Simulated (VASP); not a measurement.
# BN (P6_3/mmc) in VASP: further runs

The runs below take BN through single point, with PBE, r2SCAN.

Program: VASP 6.6.1. These are calculated values, not measurements. Logs are shortened: lines on timing, memory, paths and dates and some standing lists are left out, and cuts for length are marked.

## 1. The cell of the first run

It takes space group P6_3/mmc (No. 194, hexagonal). Conventional cell: a = 2.501 Å, b = 2.501 Å, c = 6.893 Å, α = 90.00°, β = 90.00°, γ = 120.00°. B (site symmetry -6m2) has 3 N at 1.44 Å within 1.9 Å. Within 1.9 Å of N (site symmetry -6m2) lie 3 B at 1.44 Å.

## 2. Single point, PBE

The input, INCAR:

```
SYSTEM = BN
PREC = Accurate
ENCUT = 600
EDIFF = 1E-6
ISMEAR = 0
SIGMA = 0.01
LREAL = .False.
LASPH = .True.
NELM = 120
ALGO = Normal
ISIF = 2
LWAVE = .False.
LCHARG = .True.
GGA = PE
LELF = .True.
LVHAR = .True.
NBANDS = 16
GGA_COMPAT = .False.
```

The input, KPOINTS:

```
regular mesh
0
Gamma
  9 9 2
  0 0 0
```

The input, POSCAR:

```
BN
1.0
    2.5008381595      0.0000000000      0.0000000000
   -1.2504190798      2.1657893769      0.0000000000
    0.0000000000      0.0000000000      6.8931474372
B N
2 2
Direct
    0.3333333333      0.6666666667      0.2500000000
    0.6666666667      0.3333333333      0.7500000000
    0.6666666667      0.3333333333      0.2500000000
    0.3333333333      0.6666666667      0.7500000000
```

Potentials or basis: VASP PAW PBE potentials, release 64 (B, N).

The run is started by

```
cat potpaw_PBE.64/B/POTCAR potpaw_PBE.64/N/POTCAR > POTCAR
mpirun -np 1 vasp_std > vasp.out
```

OUTCAR:

```text
SYSTEM = BN
   PREC = Accurate
   ENCUT = 600
   EDIFF = 1E-6
   ISMEAR = 0
   LREAL = .False.
   LASPH = .True.
   NELM = 120
   ISIF = 2
   GGA = PE

 ion  position               nearest neighbor table
   1  0.333  0.667  0.250-   3 1.44   3 1.44   3 1.44
   2  0.667  0.333  0.750-   4 1.44   4 1.44   4 1.44
   3  0.667  0.333  0.250-   1 1.44   1 1.44   1 1.44
   4  0.333  0.667  0.750-   2 1.44   2 1.44   2 1.44

  LATTYP: Found a hexagonal cell.
 ALAT       =     2.5008381595
 C/A-ratio  =     2.7563348756

  Lattice vectors:

 A1 = (   2.5008381595,   0.0000000000,   0.0000000000)
 A2 = (  -1.2504190798,   2.1657893769,   0.0000000000)
 A3 = (   0.0000000000,   0.0000000000,   6.8931474372)

Analysis of symmetry for initial positions (statically):
=====================================================================
 Subroutine PRICEL returns:
 Original cell was already a primitive cell.

 Routine SETGRP: Setting up the symmetry group for a
 hexagonal supercell.

 Subroutine GETGRP returns: Found 24 space group operations
 (whereof 12 operations were pure point group operations)
 out of a pool of 24 trial point group operations.

The static configuration has the point symmetry D_3d.
 The point group associated with its full space group is D_6h.

Analysis of symmetry for dynamics (positions and initial velocities):
=====================================================================
 Subroutine PRICEL returns:
 Original cell was already a primitive cell.

 Routine SETGRP: Setting up the symmetry group for a
 hexagonal supercell.

 Subroutine GETGRP returns: Found 24 space group operations
 (whereof 12 operations were pure point group operations)
 out of a pool of 24 trial point group operations.

The dynamic configuration has the point symmetry D_3d.
 The point group associated with its full space group is D_6h.

 Subroutine INISYM returns: Found 24 space group operations
 (whereof 12 operations are pure point group operations),
 and found     1 'primitive' translations

----------------------------------------------------------------------------------------

                                     Primitive cell

  volume of cell :      37.3353

  direct lattice vectors                    reciprocal lattice vectors
     2.500838160  0.000000000  0.000000000     0.399865939  0.230862708  0.000000000
    -1.250419080  2.165789377  0.000000000     0.000000000  0.461725416  0.000000000
[... 90 lines left out ...]
   EDIFFG = 0.1E-04   stopping-criterion for IOM
   NSW    =      0    number of steps for IOM
   IBRION =     -1    ionic relax: 0-MD 1-quasi-New 2-CG
   NFREE  =      0    steps in history (QN), initial steepest desc. (CG)
   ISIF   =      2    stress and relaxation
   ISYM   =      2    0-nonsym 1-usesym 2-fastsym
   POTIM  = 0.5000    time-step for ionic-motion
   TEBEG  =    0.0;   TEEND  =   0.0 temperature during run
   PSTRESS=    0.0 pullay stress
   NELECT =      16.0000    total number of electrons
   NUPDOWN=      -1.0000    fix difference up-down
   EMIN   =  10.00;   EMAX   =-10.00  energy-range for DOS
   EFERMI =   0.00;   METHOD = LEGACY
   ISMEAR =     0;   SIGMA  =   0.01  broadening in eV -4-tet -1-fermi 0-gaus
   EFERMI_NEDOS =   21; number of points for ismear=-14 and -15
   IALGO  =     38    algorithm
   IMIX   =      4    mixing-type and parameters
     AMIX     =   0.40;   BMIX     =  1.00
     AMIX_MAG =   1.60;   BMIX_MAG =  1.00
  volume/ion in A,a.u.               =       9.33        62.99
  Fermi-wavevector in a.u.,A,eV,Ry     =   1.234265  2.332422 20.727248  1.523410
  Thomas-Fermi vector in A             =   2.368962
   LORBIT       =      0    0 simple, 1 ext, 2 COOP (PROOUT), +10 PAW based schemes
   GGA     = PE    functional components
   LHFCALC =     F    Hartree Fock is set to
   AEXX    =    0.0000 exact exchange contribution
   IVDW    =     0    specifies the selected vdW correction
   LEPSILON=     F    determine dielectric tensor
   LRPA    =     F    only Hartree local field effects (RPA)
 non-spin polarized calculation
 Gauss-broadening in eV      SIGMA  =   0.01
  energy-cutoff  :      600.00
  volume of cell :       37.34
 maximum number of plane-waves:      1272
 NGX is ok and might be reduce to    20
   NGX =  9   NGY =  9   NGZ = 27

 number of electron      15.9999999 magnetization

 Free energy of the ion-electron system (eV)
  ---------------------------------------------------
  ext. energy  EPLUGINS =         0.00000000
  ---------------------------------------------------
  free energy    TOTEN  =       -35.17668976 eV

  energy without entropy =      -35.17668976  energy(sigma->0) =      -35.17668976

 E-fermi :   2.0479     XC(G=0):  -9.8299

 val. band max:        1.9957095695   @ k =   0.3333   0.3333   0.5000
 cond. band min:       6.4420227675   @ k =   0.4444   0.1111   0.0000
 fundamental gap:      4.4463131981
 Fermi energy:         2.0479460166

 k-point     1 :       0.0000    0.0000    0.0000
  band No.  band energies     occupation
      1     -15.7920      2.00000
      2     -15.5725      2.00000
      3      -4.0834      2.00000
      4      -2.3192      2.00000
      5       0.6691      2.00000
      6       0.6691      2.00000
[... 433 lines left out ...]
      3      -5.9223      2.00000
      4      -5.9223      2.00000
      5      -5.1610      2.00000
      6      -5.1610      2.00000
[... 8 lines left out ...]
     15      19.3724      0.00000
     16      19.3724      0.00000

------------------------ aborting loop because EDIFF is reached ----------------------------------------

  FORCE on cell =-STRESS in cart. coord.  units (eV):
  Direction    XX          YY          ZZ          XY          YZ          ZX
  --------------------------------------------------------------------------------------
  -------------------------------------------------------------------------------------
  Total        1.1022997      1.1022997      0.3923689     -0.0000000      0.0000000     -0.0000000
  in kB       47.3032428     47.3032428     16.8378151     -0.0000000      0.0000000     -0.0000000
  external PRESSURE =      37.1481003 kB  Pullay stress =       0.0000000 kB

 VOLUME and BASIS-vectors are now :
 -----------------------------------------------------------------------------
  energy-cutoff  :      600.00
  volume of cell :       37.34
      direct lattice vectors                 reciprocal lattice vectors
     2.500838160  0.000000000  0.000000000     0.399865939  0.230862708  0.000000000
    -1.250419080  2.165789377  0.000000000     0.000000000  0.461725416  0.000000000
     0.000000000  0.000000000  6.893147437     0.000000000  0.000000000  0.145071610

 POSITION                                       TOTAL-FORCE (eV/Angst)
 -----------------------------------------------------------------------------------
     -0.00000      1.44386      1.72329         0.000000     -0.000000      0.000000
      1.25042      0.72193      5.16986        -0.000000      0.000000      0.000000
      1.25042      0.72193      1.72329        -0.000000      0.000000      0.000000
     -0.00000      1.44386      5.16986         0.000000     -0.000000      0.000000
 -----------------------------------------------------------------------------------
    total drift:                               -0.000000      0.000000      0.000000

  FREE ENERGIE OF THE ION-ELECTRON SYSTEM (eV)
  ---------------------------------------------------
  free  energy   TOTEN  =       -35.1766897642 eV

  energy  without entropy=      -35.1766897642  energy(sigma->0) =      -35.17668976
```

OSZICAR:

```text
N       E                     dE             d eps       ncg     rms          rms(c)
DAV:   1     0.617724900468E+02    0.61772E+02   -0.87052E+03   768   0.104E+03
DAV:   2    -0.349216268021E+02   -0.96694E+02   -0.87756E+02  1088   0.252E+02
DAV:   3    -0.387870301142E+02   -0.38654E+01   -0.38500E+01  1016   0.501E+01
DAV:   4    -0.388139685406E+02   -0.26938E-01   -0.26933E-01   976   0.431E+00
DAV:   5    -0.388142444760E+02   -0.27594E-03   -0.27593E-03  1008   0.427E-01    0.113E+01
DAV:   6    -0.355475432109E+02    0.32667E+01   -0.52904E+00   968   0.186E+01    0.504E+00
DAV:   7    -0.352591398579E+02    0.28840E+00   -0.60033E-01  1008   0.569E+00    0.316E+00
DAV:   8    -0.351806007450E+02    0.78539E-01   -0.25164E-01   944   0.338E+00    0.494E-01
DAV:   9    -0.351754683737E+02    0.51324E-02   -0.17099E-02   872   0.111E+00    0.201E-01
DAV:  10    -0.351765554819E+02   -0.10871E-02   -0.13898E-03   880   0.290E-01    0.359E-02
DAV:  11    -0.351766775535E+02   -0.12207E-03   -0.11161E-04   912   0.872E-02    0.268E-02
DAV:  12    -0.351766896302E+02   -0.12077E-04   -0.32416E-05   864   0.405E-02    0.297E-03
DAV:  13    -0.351766897642E+02   -0.13398E-06   -0.89471E-07   872   0.735E-03
   1 F= -.35176690E+02 E0= -.35176690E+02  d E =-.196612E-15
```

Wall time 47 s (1 thread of AMD EPYC, shared host); peak memory 0.12 GiB.

Results:

```yaml
Free_energy: -35.1767 eV
Pressure: 3.7 GPa
Band_gap_on_the_k_mesh: 4.45 eV (least direct gap 4.66 eV)
```

Stress tensor (GPa, compression positive):
```
4.73 0.00 0.00
0.00 4.73 0.00
0.00 0.00 1.68
```

Levels at points of the mesh, in eV from the valence-band top:
```csv
k point,band 6,band 7,band 8,band 9,band 10,band 11
"(0.00, 0.00, 0.00)",-1.33,-1.30,-1.30,5.05,9.89,11.59
"(0.00, 0.00, 0.50)",-1.31,-1.31,-1.31,7.21,7.21,11.64
```

Caveat: the k points lie up to 0.46 Å⁻¹ apart; this functional lacks dispersion, which binds layers or chains, so the pressure and a relaxed spacing across them are unreliable.

(Continued in part 2 of 2.)
